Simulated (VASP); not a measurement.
# ZrTi2B3 (P-3m1) in VASP: single point with PBE

Aim: the single point of ZrTi2B3 with PBE.

Program: VASP 6.6.1. These are calculated values, not measurements. Logs are shortened: lines on timing, memory, paths and dates and some standing lists are left out, and cuts for length are marked.

**1. The cell of the first run**

Symmetry: P-3m1, No. 164, trigonal system. Conventional cell: a = 3.354 Å, b = 3.354 Å, c = 7.777 Å, α = 90.00°, β = 90.00°, γ = 120.00°. Zr (site symmetry -3m) has 6 B at 2.42 Å and 6 Ti at 3.30 Å and 6 Zr at 3.35 Å within 3.4 Å. Ti (site symmetry 3m) has 6 B at 2.29 Å and 9 Ti at 3.11 to 3.35 Å and 3 Zr at 3.30 Å within 3.4 Å. B (site symmetry 3m) has 3 Ti at 2.29 Å and 3 Zr at 2.42 Å and 3 B at 3.11 Å within 3.2 Å. B (site symmetry -3m) has 6 Ti at 2.29 Å and 6 B at 3.11 Å within 3.2 Å.

The cell was generated, and may not be a known phase.

**2. Single point, PBE**

Contents of INCAR:

```
PREC = Accurate ; ENCUT = 500
EDIFF = 1E-6 ; ISMEAR = 0
SIGMA = 0.1 ; LREAL = F
LASPH = T ; NELM = 120
ALGO = Normal ; ISIF = 2
LWAVE = F ; LCHARG = F
GGA = PE ; NBANDS = 32
GGA_COMPAT = F
```

Contents of KPOINTS:

```
regular mesh
0
Gamma
  6 6 2
```

Contents of POSCAR:

```
ZrTi2B3
1.0
    3.3539951786      0.0000000000      0.0000000000
   -1.6769975893      2.9046450288      0.0000000000
    0.0000000000      0.0000000000      7.7774838450
Zr Ti B
1 2 3
Direct
    0.0000000000      0.0000000000      0.0000000000
    0.3333333333      0.6666666667      0.6568293687
    0.6666666667      0.3333333333      0.3431706313
    0.3333333333      0.6666666667      0.1868919929
    0.6666666667      0.3333333333      0.8131080071
    0.0000000000      0.0000000000      0.5000000000
```

Potentials or basis: VASP PAW PBE potentials, release 64 (Zr_sv, Ti_sv, B).

Command:

```bash
cat potpaw_PBE.64/Zr_sv/POTCAR potpaw_PBE.64/Ti_sv/POTCAR potpaw_PBE.64/B/POTCAR > POTCAR
mpirun -np 1 vasp_std > vasp.out
```

OUTCAR:

```text
PREC = Accurate
   ENCUT = 500
   EDIFF = 1E-6
   ISMEAR = 0
   LREAL = F
   LASPH = T
   NELM = 120
   ISIF = 2
   GGA = PE

 ion  position               nearest neighbor table
   1  0.000  0.000  0.000-   4 2.42   5 2.42   4 2.42   5 2.42   5 2.42   4 2.42   2 3.30   3 3.30
                             2 3.30   3 3.30   2 3.30   3 3.30
   2  0.333  0.667  0.657-   5 2.29   5 2.29   5 2.29   6 2.29   6 2.29   6 2.29   1 3.30   1 3.30
                             1 3.30
   3  0.667  0.333  0.343-   4 2.29   4 2.29   4 2.29   6 2.29   6 2.29   6 2.29   1 3.30   1 3.30
                             1 3.30
   4  0.333  0.667  0.187-   3 2.29   3 2.29   3 2.29   1 2.42   1 2.42   1 2.42
   5  0.667  0.333  0.813-   2 2.29   2 2.29   2 2.29   1 2.42   1 2.42   1 2.42
   6  0.000  0.000  0.500-   2 2.29   3 2.29   2 2.29   3 2.29   3 2.29   2 2.29

  LATTYP: Found a hexagonal cell.
 ALAT       =     3.3539951786
 C/A-ratio  =     2.3188715042

  Lattice vectors:

 A1 = (   3.3539951786,   0.0000000000,   0.0000000000)
 A2 = (  -1.6769975893,   2.9046450288,   0.0000000000)
 A3 = (   0.0000000000,   0.0000000000,   7.7774838450)

Analysis of symmetry for initial positions (statically):
=====================================================================
 Subroutine PRICEL returns:
 Original cell was already a primitive cell.

 Routine SETGRP: Setting up the symmetry group for a
 hexagonal supercell.

 Subroutine GETGRP returns: Found 12 space group operations
 (whereof 12 operations were pure point group operations)
 out of a pool of 24 trial point group operations.

The static configuration has the point symmetry D_3d.

Analysis of symmetry for dynamics (positions and initial velocities):
=====================================================================
 Subroutine PRICEL returns:
 Original cell was already a primitive cell.

 Routine SETGRP: Setting up the symmetry group for a
 hexagonal supercell.

 Subroutine GETGRP returns: Found 12 space group operations
 (whereof 12 operations were pure point group operations)
 out of a pool of 24 trial point group operations.

The dynamic configuration has the point symmetry D_3d.

 Subroutine INISYM returns: Found 12 space group operations
 (whereof 12 operations are pure point group operations),
 and found     1 'primitive' translations

----------------------------------------------------------------------------------------

                                     Primitive cell

  volume of cell :      75.7695

  direct lattice vectors                    reciprocal lattice vectors
     3.353995179  0.000000000  0.000000000     0.298151890  0.172138074  0.000000000
    -1.676997589  2.904645029  0.000000000     0.000000000  0.344276147  0.000000000
     0.000000000  0.000000000  7.777483845     0.000000000  0.000000000  0.128576288

  length of vectors
     3.353995179  3.353995179  7.777483845     0.344276147  0.344276147  0.128576288

  position of ions in fractional coordinates (direct lattice)
     0.000000000  0.000000000  0.000000000
     0.333333333  0.666666667  0.656829369
     0.666666667  0.333333333  0.343170631
     0.333333333  0.666666667  0.186891993
     0.666666667  0.333333333  0.813108007
     0.000000000  0.000000000  0.500000000

  ion indices of the primitive-cell ions
   primitive index   ion index
                 1           1
                 2           2
                 3           3
                 4           4
                 5           5
                 6           6

----------------------------------------------------------------------------------------

 KPOINTS: regular mesh

Automatic generation of k-mesh.
 Grid dimensions read from file:
 generate k-points for:    6    6    2

 Generating k-lattice:

  Cartesian coordinates                     Fractional coordinates (reciprocal lattice)
     0.049691982  0.028689679  0.000000000     0.166666667  0.000000000  0.000000000
     0.000000000  0.057379358  0.000000000     0.000000000  0.166666667  0.000000000
     0.000000000  0.000000000  0.064288144     0.000000000  0.000000000  0.500000000

  Length of vectors
     0.057379358  0.057379358  0.064288144

  Shift w.r.t. Gamma in fractional coordinates (k-lattice)
     0.000000000  0.000000000  0.000000000

 Subroutine IBZKPT returns following result:
 ===========================================

 Found     14 irreducible k-points:

 Following reciprocal coordinates:
            Coordinates               Weight
  0.000000  0.000000  0.000000      1.000000
  0.166667  0.000000  0.000000      6.000000
  0.333333  0.000000  0.000000      6.000000
  0.500000  0.000000  0.000000      3.000000
  0.166667  0.166667  0.000000      6.000000
  0.333333  0.166667  0.000000     12.000000
  0.333333  0.333333  0.000000      2.000000
  0.000000  0.000000  0.500000      1.000000
  0.166667  0.000000  0.500000      6.000000
  0.333333  0.000000  0.500000      6.000000
  0.500000  0.000000  0.500000      3.000000
  0.166667  0.166667  0.500000      6.000000
  0.333333  0.166667  0.500000     12.000000
  0.333333  0.333333  0.500000      2.000000
   k-points           NKPTS =     14   k-points in BZ     NKDIM =     14   number of bands    NBANDS=     32
   number of dos      NEDOS =    301   number of ions     NIONS =      6
   total plane-waves  NPLWV =  34560
   dimension x,y,z NGX =    24 NGY =   24 NGZ =   60
   dimension x,y,z NGXF=    48 NGYF=   48 NGZF=  120
   ions per type =               1   2   3
   NGX,Y,Z   is equivalent  to a cutoff of  11.90, 11.90, 12.83 a.u.
   NGXF,Y,Z  is equivalent  to a cutoff of  23.79, 23.79, 25.65 a.u.
 SYSTEM =  unknown system
   PREC   = accura    normal or accurate (medium, high low for compatibility)
   ISTART =      0    job   : 0-new  1-cont  2-samecut
   ICHARG =      2    charge: 1-file 2-atom 10-const
   ISPIN  =      1    spin polarized calculation?
   LNONCOLLINEAR =      F non collinear calculations
   LSORBIT =      F    spin-orbit coupling
   LASPH  =      T    aspherical Exc in radial PAW
   ENCUT  =  500.0 eV  36.75 Ry    6.06 a.u.   6.12  6.12 14.18*2*pi/ulx,y,z
   NELM   =    120;   NELMIN=  2; NELMDL= -5     # of ELM steps
   EDIFF  = 0.1E-05   stopping-criterion for ELM
   LREAL  =      F    real-space projection
   EDIFFG = 0.1E-04   stopping-criterion for IOM
   NSW    =      0    number of steps for IOM
   IBRION =     -1    ionic relax: 0-MD 1-quasi-New 2-CG
   NFREE  =      0    steps in history (QN), initial steepest desc. (CG)
   ISIF   =      2    stress and relaxation
   ISYM   =      2    0-nonsym 1-usesym 2-fastsym
   POTIM  = 0.5000    time-step for ionic-motion
   TEBEG  =    0.0;   TEEND  =   0.0 temperature during run
   PSTRESS=    0.0 pullay stress
   NELECT =      45.0000    total number of electrons
   NUPDOWN=      -1.0000    fix difference up-down
   EMIN   =  10.00;   EMAX   =-10.00  energy-range for DOS
   EFERMI =   0.00;   METHOD = LEGACY
   ISMEAR =     0;   SIGMA  =   0.10  broadening in eV -4-tet -1-fermi 0-gaus
   EFERMI_NEDOS =   21; number of points for ismear=-14 and -15
   IALGO  =     38    algorithm
   IMIX   =      4    mixing-type and parameters
     AMIX     =   0.40;   BMIX     =  1.00
     AMIX_MAG =   1.60;   BMIX_MAG =  1.00
  volume/ion in A,a.u.               =      12.63        85.22
  Fermi-wavevector in a.u.,A,eV,Ry     =   1.376092  2.600437 25.764388  1.893629
  Thomas-Fermi vector in A             =   2.501368
   LORBIT       =      0    0 simple, 1 ext, 2 COOP (PROOUT), +10 PAW based schemes
   GGA     = PE    functional components
   LHFCALC =     F    Hartree Fock is set to
   AEXX    =    0.0000 exact exchange contribution
   IVDW    =     0    specifies the selected vdW correction
   LEPSILON=     F    determine dielectric tensor
   LRPA    =     F    only Hartree local field effects (RPA)
 non-spin polarized calculation
 Gauss-broadening in eV      SIGMA  =   0.10
  energy-cutoff  :      500.00
  volume of cell :       75.77
 maximum number of plane-waves:      1944
   NGX = 13   NGY = 13   NGZ = 29

 number of electron      45.0000011 magnetization

 Free energy of the ion-electron system (eV)
  ---------------------------------------------------
  ext. energy  EPLUGINS =         0.00000000
  ---------------------------------------------------
  free energy    TOTEN  =       -46.29167641 eV

  energy without entropy =      -46.28342848  energy(sigma->0) =      -46.28755244

 E-fermi :   7.4042     XC(G=0): -11.7718

 val. band max:        7.3307164355   @ k =   0.1667   0.0000   0.5000
 cond. band min:       7.4127499938   @ k =   0.1667   0.1667   0.0000
 fundamental gap:      0.0820335583
 Fermi energy:         7.4041538766

 k-point     1 :       0.0000    0.0000    0.0000
  band No.  band energies     occupation
      1     -48.5449      2.00000
      2     -48.5169      2.00000
      3     -39.9974      2.00000
      4     -24.8919      2.00000
      5     -24.7385      2.00000
      6     -24.7385      2.00000
[... 24 lines left out ...]
     31      11.2622      0.00000
     32      11.2622      0.00000

 k-point     2 :       0.1667    0.0000    0.0000
  band No.  band energies     occupation
      1     -48.5395      2.00000
      2     -48.5148      2.00000
      3     -39.9826      2.00000
      4     -24.8818      2.00000
      5     -24.7894      2.00000
      6     -24.7520      2.00000
[... 24 lines left out ...]
     31      11.8246      0.00000
     32      12.1507      0.00000
[... 383 lines left out ...]
     31      11.9240      0.00000
     32      12.3922      0.00000

 k-point    14 :       0.3333    0.3333    0.5000
  band No.  band energies     occupation
      1     -48.5139      2.00000
      2     -48.5139      2.00000
      3     -39.9307      2.00000
      4     -24.8677      2.00000
      5     -24.8677      2.00000
      6     -24.8659      2.00000
[... 24 lines left out ...]
     31      12.0002      0.00000
     32      12.4553      0.00000

------------------------ aborting loop because EDIFF is reached ----------------------------------------

  FORCE on cell =-STRESS in cart. coord.  units (eV):
  Direction    XX          YY          ZZ          XY          YZ          ZX
  --------------------------------------------------------------------------------------
  -------------------------------------------------------------------------------------
  Total        0.1855597      0.1855597     -0.0568744     -0.0000000      0.0000000      0.0000000
  in kB        3.9237349      3.9237349     -1.2026312     -0.0000000      0.0000000      0.0000000
  external PRESSURE =       2.2149462 kB  Pullay stress =       0.0000000 kB

 VOLUME and BASIS-vectors are now :
 -----------------------------------------------------------------------------
  energy-cutoff  :      500.00
  volume of cell :       75.77
      direct lattice vectors                 reciprocal lattice vectors
     3.353995179  0.000000000  0.000000000     0.298151890  0.172138074  0.000000000
    -1.676997589  2.904645029  0.000000000     0.000000000  0.344276147  0.000000000
     0.000000000  0.000000000  7.777483845     0.000000000  0.000000000  0.128576288

 POSITION                                       TOTAL-FORCE (eV/Angst)
 -----------------------------------------------------------------------------------
      0.00000      0.00000      0.00000         0.000000      0.000000      0.000000
     -0.00000      1.93643      5.10848         0.000000      0.000000      0.027202
      1.67700      0.96822      2.66900        -0.000000     -0.000000     -0.027202
     -0.00000      1.93643      1.45355         0.000000     -0.000000      0.005587
      1.67700      0.96822      6.32393        -0.000000      0.000000     -0.005587
      0.00000      0.00000      3.88874         0.000000      0.000000      0.000000
 -----------------------------------------------------------------------------------
    total drift:                               -0.000000      0.000000      0.000000

  FREE ENERGIE OF THE ION-ELECTRON SYSTEM (eV)
  ---------------------------------------------------
  free  energy   TOTEN  =       -46.2916764080 eV

  energy  without entropy=      -46.2834284770  energy(sigma->0) =      -46.28755244
```

Wall time 29 s (1 thread of Intel Xeon 8481C, shared host); peak memory 0.19 GiB.

Results:

```
Free energy            : -46.2917 eV
Pressure               : 0.2 GPa
Largest force          : 0.027 eV/Å
Band gap on the k mesh : zero (an odd number of electrons rules out a gap without spin polarisation)
```

Forces on the atoms (eV/Å):
```
Zr   0.000  0.000  0.000
Ti   0.000  0.000  0.027
Ti   0.000  0.000 -0.027
B    0.000  0.000  0.006
B    0.000  0.000 -0.006
B    0.000  0.000  0.000
```

Stress tensor (GPa, compression positive):
```
 0.39  0.00  0.00
 0.00  0.39  0.00
 0.00  0.00 -0.12
```

Caveat: the k points lie up to 0.40 Å⁻¹ apart, too coarse for converged energies and pressures of a metal; an odd number of electrons without spin polarisation forces a metal; a magnetic or distorted state may lie lower.

The gap in the log of VASP goes by the Fermi energy; the results here count the filled bands.